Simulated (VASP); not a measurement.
# IrSe in VASP: settings compared, part 2 of 2

VASP 6.6.1. Earlier steps stand in the parts before.

**4. Single point, PBE**

INCAR

```
SYSTEM = IrSe
PREC = Accurate
ENCUT = 520
EDIFF = 1E-7
ISMEAR = 0
SIGMA = 0.05
LREAL = .FALSE.
LASPH = .TRUE.
NELM = 100
ALGO = Normal
ISIF = 2
LWAVE = .FALSE.
LCHARG = .FALSE.
GGA = PE
NBANDS = 14
```

KPOINTS

```
Automatic mesh
0
G
  10 10 10
  0 0 0
```

POSCAR

```
IrSe
1.0
    0.0139103249      2.7820649878      2.7820649878
    2.7959753127      0.0000000000      2.7959753127
    2.7820649878      2.7820649878      0.0139103249
Ir Se
1 1
Direct
    0.0000000000      0.0000000000      0.0000000000
    0.2500000000      0.2500000000      0.2500000000
```

Potentials or basis: VASP PAW PBE potentials, release 64 (Ir, Se).

The run is started by

```bash
cat potpaw_PBE.64/Ir/POTCAR potpaw_PBE.64/Se/POTCAR > POTCAR
mpirun -np 1 vasp_std > vasp.out
```

OUTCAR:

```text
SYSTEM = IrSe
   PREC = Accurate
   ENCUT = 520
   EDIFF = 1E-7
   ISMEAR = 0
   LREAL = .FALSE.
   LASPH = .TRUE.
   NELM = 100
   ISIF = 2
   GGA = PE

 ion  position               nearest neighbor table
   1  0.000  0.000  0.000-   2 2.40   2 2.40   2 2.42   2 2.42
   2  0.250  0.250  0.250-   1 2.40   1 2.40   1 2.42   1 2.42

  LATTYP: Found a body centered orthorhombic cell.
 ALAT       =     3.9147618670
 B/A-ratio  =     1.0100502512
 C/A-ratio  =     1.4213201632

  Lattice vectors:

 A1 = (   0.0139103249,  -2.7820649878,   2.7820649878)
 A2 = (  -0.0139103249,  -2.7820649878,  -2.7820649878)
 A3 = (   2.7820649878,   2.7820649878,   0.0139103249)

Analysis of symmetry for initial positions (statically):
=====================================================================
 Subroutine PRICEL returns:
 Original cell was already a primitive cell.

 Routine SETGRP: Setting up the symmetry group for a
 body centered orthorhombic supercell.

 Subroutine GETGRP returns: Found  4 space group operations
 (whereof  4 operations were pure point group operations)
 out of a pool of  8 trial point group operations.

The static configuration has the point symmetry C_2v.

Analysis of symmetry for dynamics (positions and initial velocities):
=====================================================================
 Subroutine PRICEL returns:
 Original cell was already a primitive cell.

 Routine SETGRP: Setting up the symmetry group for a
 body centered orthorhombic supercell.

 Subroutine GETGRP returns: Found  4 space group operations
 (whereof  4 operations were pure point group operations)
 out of a pool of  8 trial point group operations.

The dynamic configuration has the point symmetry C_2v.

 Subroutine INISYM returns: Found  4 space group operations
 (whereof  4 operations are pure point group operations),
 and found     1 'primitive' translations

----------------------------------------------------------------------------------------

                                     Primitive cell

  volume of cell :      43.0647

[... 120 lines left out ...]
 Gauss-broadening in eV      SIGMA  =   0.05
  energy-cutoff  :      520.00
  volume of cell :       43.06
 maximum number of plane-waves:      1186
 NGX is ok and might be reduce to    30
   NGX = 15   NGY = 15   NGZ = 15

 number of electron      14.9999998 magnetization

 Free energy of the ion-electron system (eV)
  ---------------------------------------------------
  ext. energy  EPLUGINS =         0.00000000
  ---------------------------------------------------
  free energy    TOTEN  =       -11.77667923 eV

  energy without entropy =      -11.77461495  energy(sigma->0) =      -11.77564709

 E-fermi :   5.3692     XC(G=0): -10.4840

 val. band max:        5.3663054171   @ k =   0.4000   0.5000   0.1000
 cond. band min:       5.3759769643   @ k =   0.4000  -0.2000   0.3000
 fundamental gap:      0.0096715472
 Fermi energy:         5.3691632365

 k-point     1 :       0.0000    0.0000    0.0000
  band No.  band energies     occupation
      1     -10.1439      2.00000
      2      -0.5168      2.00000
      3      -0.5152      2.00000
      4      -0.5127      2.00000
      5       2.9201      2.00000
      6       2.9207      2.00000
      7       6.1289      0.00000
      8       8.4254      0.00000
      9       8.4394      0.00000
     10       8.4547      0.00000
     11      12.0428      0.00000
     12      12.1354      0.00000
     13      12.2278      0.00000
     14      16.7453      0.00000
[... 377 lines left out ...]
      1      -9.3538      2.00000
      2      -1.0469      2.00000
      3      -0.3619      2.00000
      4      -0.0141      2.00000
      5       2.7707      2.00000
      6       3.0284      2.00000
      7       4.0637      2.00000
      8       5.2386      1.99978
      9       6.8278      0.00000
     10       9.7662      0.00000
     11      11.8939      0.00000
     12      13.4484      0.00000
     13      13.6970      0.00000
     14      17.3773      0.00000

 [... further k-points ...]

------------------------ aborting loop because EDIFF is reached ----------------------------------------

  FORCE on cell =-STRESS in cart. coord.  units (eV):
  Direction    XX          YY          ZZ          XY          YZ          ZX
  --------------------------------------------------------------------------------------
  -------------------------------------------------------------------------------------
  Total        0.0962844      0.1028047      0.0962844      0.0000000      0.0000000     -0.1742265
  in kB        3.5821636      3.8247460      3.5821636      0.0000000      0.0000000     -6.4819220
  external PRESSURE =       3.6630244 kB  Pullay stress =       0.0000000 kB

 VOLUME and BASIS-vectors are now :
 -----------------------------------------------------------------------------
  energy-cutoff  :      520.00
  volume of cell :       43.06
      direct lattice vectors                 reciprocal lattice vectors
     0.013910325  2.782064988  2.782064988    -0.180625746  0.179722617  0.180625746
     2.795975313  0.000000000  2.795975313     0.178828475 -0.179722617  0.178828475
     2.782064988  2.782064988  0.013910325     0.180625746  0.179722617 -0.180625746

 POSITION                                       TOTAL-FORCE (eV/Angst)
 -----------------------------------------------------------------------------------
      0.00000      0.00000      0.00000         0.000000      0.127806      0.000000
      1.39799      1.39103      1.39799        -0.000000     -0.127806     -0.000000
 -----------------------------------------------------------------------------------
    total drift:                                0.000000      0.000378      0.000000

  FREE ENERGIE OF THE ION-ELECTRON SYSTEM (eV)
  ---------------------------------------------------
  free  energy   TOTEN  =       -11.7766792306 eV

  energy  without entropy=      -11.7746149467  energy(sigma->0) =      -11.77564709
```

OSZICAR:

```text
N       E                     dE             d eps       ncg     rms          rms(c)
DAV:   1     0.982112971277E+02    0.98211E+02   -0.61830E+03  4796   0.916E+02
DAV:   2    -0.681111312460E+01   -0.10502E+03   -0.89846E+02  4884   0.228E+02
DAV:   3    -0.119201169007E+02   -0.51090E+01   -0.50130E+01  6324   0.567E+01
DAV:   4    -0.119771406288E+02   -0.57024E-01   -0.57001E-01  5286   0.644E+00
DAV:   5    -0.119780469206E+02   -0.90629E-03   -0.90627E-03  6602   0.797E-01    0.117E+01
DAV:   6    -0.118156303272E+02    0.16242E+00   -0.53524E-01  5916   0.875E+00    0.589E+00
DAV:   7    -0.117852366785E+02    0.30394E-01   -0.54623E-02  5884   0.263E+00    0.297E+00
DAV:   8    -0.117766058532E+02    0.86308E-02   -0.18847E-02  5922   0.149E+00    0.233E-01
DAV:   9    -0.117766226983E+02   -0.16845E-04   -0.94324E-04  5790   0.204E-01    0.930E-02
DAV:  10    -0.117766681811E+02   -0.45483E-04   -0.11532E-04  5682   0.109E-01    0.210E-02
DAV:  11    -0.117766785869E+02   -0.10406E-04   -0.97236E-06  5478   0.310E-02    0.650E-03
DAV:  12    -0.117766790210E+02   -0.43418E-06   -0.23413E-06  5832   0.118E-02    0.214E-03
DAV:  13    -0.117766792680E+02   -0.24694E-06   -0.26177E-07  5532   0.401E-03    0.767E-04
DAV:  14    -0.117766792306E+02    0.37335E-07   -0.40658E-09  3942   0.508E-04
   1 F= -.11776679E+02 E0= -.11775647E+02  d E =-.206428E-02
```

It took 56 s on 1 thread of Intel Xeon 6975P-C (Granite Rapids), shared host; peak memory 0.26 GiB.

What came out:

```yaml
Free_energy: -11.7767 eV
Pressure: 0.4 GPa
Largest_force: 0.128 eV/Å
```

Forces on the atoms (eV/Å):
```
Ir   0.000  0.128  0.000
Se   0.000 -0.128  0.000
```

Stress tensor (GPa, compression positive):
```
 0.36  0.00 -0.65
 0.00  0.38  0.00
-0.65  0.00  0.36
```

Caveat: spin-orbit coupling is left out, which moves the levels of the heavy elements.

**5. Single point, PBE**

INCAR

```
ALGO = Normal
EDIFF = 1E-7
ENCUT = 520
GGA = PE
ISIF = 2
ISMEAR = 0
LASPH = T
LCHARG = T
LELF = T
LREAL = F
LVHAR = T
LWAVE = F
NBANDS = 14
NELM = 80
PREC = Accurate
SIGMA = 0.05
```

KPOINTS

```
k-points
0
Gamma
  10 10 10
```

POSCAR

```
IrSe
1.0
    0.0417309748      2.7820649878      2.7820649878
    2.8237959626      0.0000000000      2.8237959626
    2.7820649878      2.7820649878      0.0417309748
Ir Se
1 1
Direct
    0.0000000000      0.0000000000      0.0000000000
    0.2500000000      0.2500000000      0.2500000000
```

The run is started by

```bash
cat potpaw_PBE.64/Ir/POTCAR potpaw_PBE.64/Se/POTCAR > POTCAR
mpirun -np 1 vasp_std > vasp.out
```

Wall time 54 s (1 thread of Intel Xeon 6975P-C (Granite Rapids), shared host); peak memory 0.26 GiB.

The run converged. Its results:

* Free energy: -11.7701 eV
* Pressure: 0.5 GPa
* Largest force: 0.383 eV/Å

Forces in eV/Å, atoms in the order of the input:
```
Ir   0.000  0.383  0.000
Se   0.000 -0.383  0.000
```

Stress tensor (GPa, compression positive):
```
 0.50  0.00 -1.74
 0.00  0.64  0.00
-1.74  0.00  0.50
```

Levels at points of the mesh, in eV from the Fermi level:
```tsv
k point	band 3	band 4	band 5	band 6	band 7	band 8	band 9	band 10	band 11	band 12
(0.00, 0.00, 0.00)	-5.90	-5.89	-2.46	-2.45	0.74	3.02	3.06	3.11	6.49	6.76
(0.50, 0.00, 0.00)	-5.49	-5.48	-2.22	-2.20	-2.05	0.88	0.99	2.90	8.10	8.18
(0.00, 0.50, 0.00)	-5.53	-5.52	-2.23	-2.21	-2.01	1.02	1.14	3.04	8.22	8.29
(0.50, 0.50, 0.00)	-4.71	-4.71	-2.76	-2.10	-1.89	-0.99	-0.98	5.00	5.77	10.08
(0.50, 0.00, 0.50)	-4.76	-4.66	-2.76	-2.11	-1.88	-1.14	-0.83	4.93	5.84	10.11
```

Caveat: spin-orbit coupling is left out, which moves the levels of the heavy elements.

**6. Summary**

```tsv
level	cell	gap on the mesh (eV)	pressure (GPa)	largest force (eV/Å)
r2SCAN	a = 3.934 Å, angles 60.0°, 2 atoms	none	-2.9	-
PBE	a = 3.934 Å, angles 60.0°, 2 atoms	none	0.6	0.59
PBE	a = 3.934, b = 3.954 Å, angles 59.8, 59.7, 59.8°, 2 atoms	none	0.4	0.13
PBE	a = 3.935, b = 3.993 Å, angles 59.5, 59.0, 59.5°, 2 atoms	none	0.5	0.38
```

Alike in all rows: task single point; potentials or basis VASP PAW PBE potentials, release 64 (Ir, Se); no spin polarisation; k mesh 10 × 10 × 10; cutoff (eV) 520; smearing gaussian 0.05 eV.

Caveats: spin-orbit coupling is left out, which moves the levels of the heavy elements; the PAW data sets were made with another functional, which shifts forces and pressure a little (some runs).

Total energies depend on the potentials used, so only differences within one code and one set of settings carry meaning.
